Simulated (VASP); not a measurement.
# Co (P6_3/mmc) in VASP: further runs, part 2 of 2

VASP 6.6.1.

### Step 3. Single point, LDA, collinear spin, ferromagnetic start

INCAR

```
PREC     = Accurate       # precision mode
ENCUT    = 520            # plane-wave cutoff, eV
EDIFF    = 1E-6           # SCF threshold, eV
ISMEAR   = -1             # smearing method
SIGMA    = 0.1            # smearing width, eV
LREAL    = False          # projectors in reciprocal space
LASPH    = True           # aspherical terms in the spheres
NELM     = 150            # most SCF steps
ALGO     = Normal         # electronic algorithm
ISIF     = 2              # what is computed and relaxed
LWAVE    = False          # write WAVECAR
LCHARG   = False          # write CHGCAR
ISPIN    = 2              # spin polarisation
MAGMOM   = 1.7 1.7        # initial moments
LORBIT   = 11             # projections on sites
LMAXMIX  = 4              # l up to which the mixer works
GGA      = CA             # functional
NBANDS   = 20             # bands
```

KPOINTS

```
regular mesh
0
Gamma
  19 19 11
```

POSCAR

```
Co
1.0
    1.2140627392     -2.1028183479      0.0000000000
    1.2140627392      2.1028183479      0.0000000000
    0.0000000000      0.0000000000      3.9180450861
Co
2
Direct
    0.6666666670      0.3333333330      0.2500000000
    0.3333333330      0.6666666670      0.7500000000
```

Potentials or basis: VASP PAW LDA potentials, release 64 (Co).

Started as:

```
cat potpaw_LDA.64/Co/POTCAR > POTCAR
mpirun -np 1 vasp_std > vasp.out
```

It took 79 s on 1 thread of Intel Xeon 8481C, shared host; peak memory 0.23 GiB.

It converged, with:

```
Free energy                                           : -16.2847 eV
Pressure                                              : -1.6 GPa
Net moment                                            : 2.86 μB per cell
Site moments                                          : Co +1.42 μB
Valence electrons inside the program's atomic spheres : Co 8.45
```

Stress tensor (GPa, compression positive):
```
-1.54  0.00  0.00
 0.00 -1.54  0.00
 0.00  0.00 -1.84
```

Levels at points of the mesh, in eV from the Fermi level:
Spin up:
```csv
k point,band 7,band 8,band 9,band 10,band 11,band 12,band 13,band 14
"(0.00, 0.00, 0.00)",-2.16,-1.76,-1.76,-0.48,-0.48,-0.06,7.26,22.65
```
Spin down:
```csv
k point,band 3,band 4,band 5,band 6,band 7,band 8,band 9,band 10,band 11,band 12
"(0.00, 0.00, 0.00)",-1.22,-1.21,-1.21,-0.80,-0.80,-0.35,-0.35,0.10,1.03,1.03
```

### Step 4. Single point, LDA, collinear spin, ferromagnetic start

INCAR: that of step 3 with these lines changed.

```diff
@@ -5,4 +5,4 @@
 SIGMA    = 0.1            # smearing width, eV
-LREAL    = False          # projectors in reciprocal space
-LASPH    = True           # aspherical terms in the spheres
+LREAL    = F              # projectors in reciprocal space
+LASPH    = T              # aspherical terms in the spheres
 NELM     = 150            # most SCF steps
@@ -10,4 +10,4 @@
 ISIF     = 2              # what is computed and relaxed
-LWAVE    = False          # write WAVECAR
-LCHARG   = False          # write CHGCAR
+LWAVE    = F              # write WAVECAR
+LCHARG   = F              # write CHGCAR
 ISPIN    = 2              # spin polarisation
```

KPOINTS

```
Automatic mesh
0
Gamma
  20 20 11
```

POSCAR

```
Co
1.0
    2.4281254785      0.0000000000      0.0000000000
   -1.2140627392      2.1028183479      0.0000000000
    0.0000000000      0.0000000000      3.9180450861
Co
2
Direct
    0.3333333333      0.6666666667      0.2500000000
    0.6666666667      0.3333333333      0.7500000000
```

Potentials or basis: VASP PAW LDA potentials, release 64 (Co).

Started as:

```
cat potpaw_LDA.64/Co/POTCAR > POTCAR
mpirun -np 1 vasp_std > vasp.out
```

OUTCAR:

```text
PREC = Accurate
   ENCUT = 520
   EDIFF = 1E-6
   ISMEAR = -1
   LREAL = F
   LASPH = T
   NELM = 150
   ISIF = 2
   ISPIN = 2
   LORBIT = 11
   GGA = CA

 ion  position               nearest neighbor table
   1  0.333  0.667  0.250-   2 2.41   2 2.41   2 2.41   2 2.41   2 2.41   2 2.41
   2  0.667  0.333  0.750-   1 2.41   1 2.41   1 2.41   1 2.41   1 2.41   1 2.41

  LATTYP: Found a hexagonal cell.
 ALAT       =     2.4281254785
 C/A-ratio  =     1.6136089839

  Lattice vectors:

 A1 = (   2.4281254785,   0.0000000000,   0.0000000000)
 A2 = (  -1.2140627392,   2.1028183479,   0.0000000000)
 A3 = (   0.0000000000,   0.0000000000,   3.9180450861)

Analysis of symmetry for initial positions (statically):
=====================================================================
 Subroutine PRICEL returns:
 Original cell was already a primitive cell.

 Routine SETGRP: Setting up the symmetry group for a
 hexagonal supercell.

 Subroutine GETGRP returns: Found 24 space group operations
 (whereof 12 operations were pure point group operations)
[... 742 lines left out ...]

 spin component 2

 k-point     1 :       0.0000    0.0000    0.0000
  band No.  band energies     occupation
      1       1.9114      1.00000
      2       6.5076      1.00000
      3       9.8805      0.99999
      4       9.8883      0.99999
      5       9.8883      0.99999
      6      10.2995      0.99967
[... 541 lines left out ...]
     19      37.1853      0.00000
     20      38.3579      0.00000

 [... further k-points ...]
[... 5 lines left out ...]
  --------------------------------------------------------------------------------------
  -------------------------------------------------------------------------------------
  Total       -0.1829768     -0.1829768     -0.2268056     -0.0000000      0.0000000      0.0000000
  in kB      -14.6542721    -14.6542721    -18.1644433     -0.0000000      0.0000000      0.0000000
  external PRESSURE =     -15.8243291 kB  Pullay stress =       0.0000000 kB

 VOLUME and BASIS-vectors are now :
 -----------------------------------------------------------------------------
  energy-cutoff  :      520.00
  volume of cell :       20.01
      direct lattice vectors                 reciprocal lattice vectors
     2.428125479  0.000000000  0.000000000     0.411840331  0.237776126  0.000000000
    -1.214062739  2.102818348  0.000000000     0.000000000  0.475552252  0.000000000
     0.000000000  0.000000000  3.918045086     0.000000000  0.000000000  0.255229324

 POSITION                                       TOTAL-FORCE (eV/Angst)
 -----------------------------------------------------------------------------------
     -0.00000      1.40188      0.97951        -0.000000      0.000000      0.000000
      1.21406      0.70094      2.93853         0.000000      0.000000      0.000000
 -----------------------------------------------------------------------------------
    total drift:                                0.000000     -0.000000     -0.000000

  FREE ENERGIE OF THE ION-ELECTRON SYSTEM (eV)
  ---------------------------------------------------
  free  energy   TOTEN  =       -16.2842427601 eV

  energy  without entropy=      -16.2070584576  energy(sigma->0) =      -16.24565061

 total charge

# of ion       s       p       d       tot
------------------------------------------
    1        0.523   0.590   7.339   8.452
    2        0.523   0.590   7.339   8.452
--------------------------------------------------
tot          1.046   1.180  14.677  16.904

 magnetization (x)

# of ion       s       p       d       tot
------------------------------------------
    1       -0.013  -0.037   1.474   1.425
    2       -0.013  -0.037   1.474   1.425
--------------------------------------------------
tot         -0.025  -0.074   2.949   2.849
```

stdout:

```text
POSCAR found type information on POSCAR Co
 POSCAR found :  1 types and       2 ions
 scaLAPACK will be used
 LDA part: xc-table for (Slater(with rela. corr.)+CA(PZ))
 , standard interpolation
 POSCAR, INCAR and KPOINTS ok, starting setup
 FFT: planning ... GRIDC
 FFT: planning ... GRID_SOFT
 FFT: planning ... GRID
 WAVECAR not read
 entering main loop
```

Run time: 85 s. Hardware: 1 thread of Intel Xeon 8481C, shared host; peak memory 0.24 GiB.

Results:

```yaml
Free_energy: -16.2842 eV
Pressure: -1.6 GPa
Net_moment: 2.86 μB per cell
Site_moments: Co +1.43 μB
Valence_electrons_inside_the_program's_atomic_spheres: Co 8.45
```

Stress tensor (GPa, compression positive):
```
-1.47  0.00  0.00
 0.00 -1.47  0.00
 0.00  0.00 -1.82
```
